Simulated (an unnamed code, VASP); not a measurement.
# C in VASP and in the unnamed code

File INCAR:

```
PREC     = Accurate       # precision mode
ENCUT    = 1300           # plane-wave cutoff, eV
EDIFF    = 1E-6           # SCF threshold, eV
ISMEAR   = 0              # smearing method
SIGMA    = 0.05           # smearing width, eV
LREAL    = F              # projectors in reciprocal space
LASPH    = T              # aspherical terms in the spheres
NELM     = 120            # most SCF steps
ALGO     = Normal         # electronic algorithm
ISIF     = 2              # what is computed and relaxed
LWAVE    = F              # write WAVECAR
LCHARG   = F              # write CHGCAR
GGA      = CA             # functional
NBANDS   = 26             # bands
GGA_COMPAT= F
```

Contents of KPOINTS:

```
regular mesh
0
Gamma
  12 12 4
```

POSCAR

```
C
1.0
    2.4314921993      0.0000000000      0.0000000000
   -1.2157460996      2.1057340137      0.0000000000
    0.0000000000      0.0000000000      8.5978723127
C
8
Direct
    0.0000000000      0.0000000000      0.0943974049
    0.0000000000      0.0000000000      0.5943974049
    0.0000000000      0.0000000000      0.4056025951
    0.0000000000      0.0000000000      0.9056025951
    0.3333333333      0.6666666667      0.1544085368
    0.6666666667      0.3333333333      0.6544085368
    0.3333333333      0.6666666667      0.3455914632
    0.6666666667      0.3333333333      0.8455914632
```

Input for the unnamed code:

```yaml
crystal:
  lattice:
    - [2.4314921993, 0.0, 0.0]
    - [-1.2157460996, 2.1057340137, 0.0]
    - [0.0, 0.0, 8.5978723127]
  atoms:
    - { symbol: C, position: [0.0, 0.0, 0.0943974049] }
    - { symbol: C, position: [0.0, 0.0, 0.5943974049] }
    - { symbol: C, position: [0.0, 0.0, 0.4056025951] }
    - { symbol: C, position: [0.0, 0.0, 0.9056025951] }
    - { symbol: C, position: [0.3333333333, 0.6666666667, 0.1544085368] }
    - { symbol: C, position: [0.6666666667, 0.3333333333, 0.6544085368] }
    - { symbol: C, position: [0.3333333333, 0.6666666667, 0.3455914632] }
    - { symbol: C, position: [0.6666666667, 0.3333333333, 0.8455914632] }
basis:
  ecutwfc: 520.0
kpoints:
  mp_grid: { grid: [12, 12, 4] }
hamiltonian:
  xc: lda
  pseudopotentials: { kind: paw, paw: { folder: soft_1 } }
scf:
  occupations: { method: gaussian, width: 0.05 }
output:
  forces: true
  stress: true
  eigenvalues: true
```

Change from the starting cell: mode 21 frozen in at +0.012 Å, strain +e along z and -e/2 along x and y +0.0467.

Alike in both runs: task single point; functional LDA; k mesh 12 × 12 × 4; occupations gaussian, width 0.05 eV; no spin polarisation.

|  | VASP | unnamed code |
| --- | --- | --- |
| version | VASP 6.6.1 | unnamed code |
| potentials or method | VASP PAW LDA potentials, release 64 (C_h) | scalar-relativistic, plane waves, PAW |
| plane-wave cutoff (eV) | 1300 | 520 |
| valence electrons in the cell | 32 | 32 |

```tsv
	VASP	unnamed code	unnamed code less VASP
gap on the k mesh at the Fermi level (eV)	3.35	3.35	-0.003
least direct gap on the mesh (eV)	3.35	3.35	-0.003
pressure (GPa)	6.1	5.1	-1.02
traceless stress, the component that is largest in VASP (GPa)	-55.16	-54.96	+0.204
rms of the force components (eV/Å)	0.381	0.373	-0.0078
```

The unnamed code warns that its potentials were made for another functional, while VASP's fit it. LDA's correlation is that of Perdew and Zunger in VASP and of Perdew and Wang (1992) in the unnamed code. Atom by atom the forces differ by 0.008 eV/Å (rms over components).

Run times:

- unnamed code: 4.2 s of wall time on 2 threads of an Arm Neoverse N1, started by `dft run input.yaml --threads 2 --pin off --max-ram 4096MiB --backend cpu --events-out ev --progress --plain --runs-dir out`.

Each time is that of a single run on a host shared with other jobs, which can slow it. A run may also have computed things that aren't shown. The unnamed code was a development build. These times show the scale of the cost.
